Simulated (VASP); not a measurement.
**CaSb2PO6 (a cell with a defect): single point with BLYP**

System: CaSb2PO6 (a cell with a defect).

```
Ca Sb O P
1.0
     5.47963   -0.02753    0.09298
    -2.76365    4.77368   -0.02716
     0.08910    0.02139    5.27032
Ca Sb O P
1 2 6 1
Direct
  0.03249 0.02559 0.03783
  0.32528 0.62255 0.52631
  0.69669 0.39057 0.51316
  0.32424 0.96025 0.26004
  0.00507 0.36641 0.30320
  0.60724 0.62645 0.29984
  0.03272 0.65203 0.73880
  0.60454 0.94789 0.72435
  0.33595 0.39568 0.71501
  0.09799 0.55676 0.02175
```

```yaml
Program: VASP 6.6.1
Task: single point
Functional: BLYP
Potentials_or_basis: VASP PAW PBE potentials, release 64 (Ca_sv, Sb, O, P)
Cutoff: 520 eV
k_mesh: 4 × 4 × 4, shifted
Occupations: fermi-dirac, width 0.0416 eV
Spin: no spin polarisation
Dipole_correction: no
Further_INCAR_settings: ALGO = Normal; EDIFF = 1e-06; NBANDS = 42
```

| Quantity | Value |
| --- | --- |
| Pressure | 36.2 GPa |
| Largest force | 18.813 eV/Å |
| Band gap on the k mesh | zero (an odd number of electrons rules out a gap without spin polarisation) |

Forces in eV/Å, atoms in the order of the input:
```
Ca   -0.928  -0.592  -0.819
Sb   -4.761  15.876  -8.899
Sb   -2.376  -5.520   0.897
O     0.630  -1.438   0.640
O     1.608  -1.724   0.792
O     0.970   1.405  -2.903
O    -1.764   1.866  -0.770
O     0.444   0.460   0.260
O     6.673 -12.116   9.633
P    -0.495   1.783   1.170
```

Stress tensor (GPa, compression positive):
```
 40.16 -12.57   1.30
-12.57  23.72 -14.20
  1.30 -14.20  44.69
```

Levels at points of the mesh, in eV from the Fermi level:
```
           k point  band 28  band 29  band 30  band 31  band 32  band 33
(0.00, 0.00, 0.12)    -2.34    -1.96    -0.50     0.03     0.84     2.23
```

Run time: 3.8 min on 1 thread of Intel(R) Xeon(R) Platinum 8259CL CPU @ 2.50GHz (Skylake/Cascade Lake) (shared host), peak memory 0.36 GiB.

Caveat: the PAW data sets were made with another functional, which shifts forces and pressure a little; spin-orbit coupling is left out, which moves the levels of the heavy elements; an odd number of electrons without spin polarisation forces a metal; a magnetic or distorted state may lie lower.
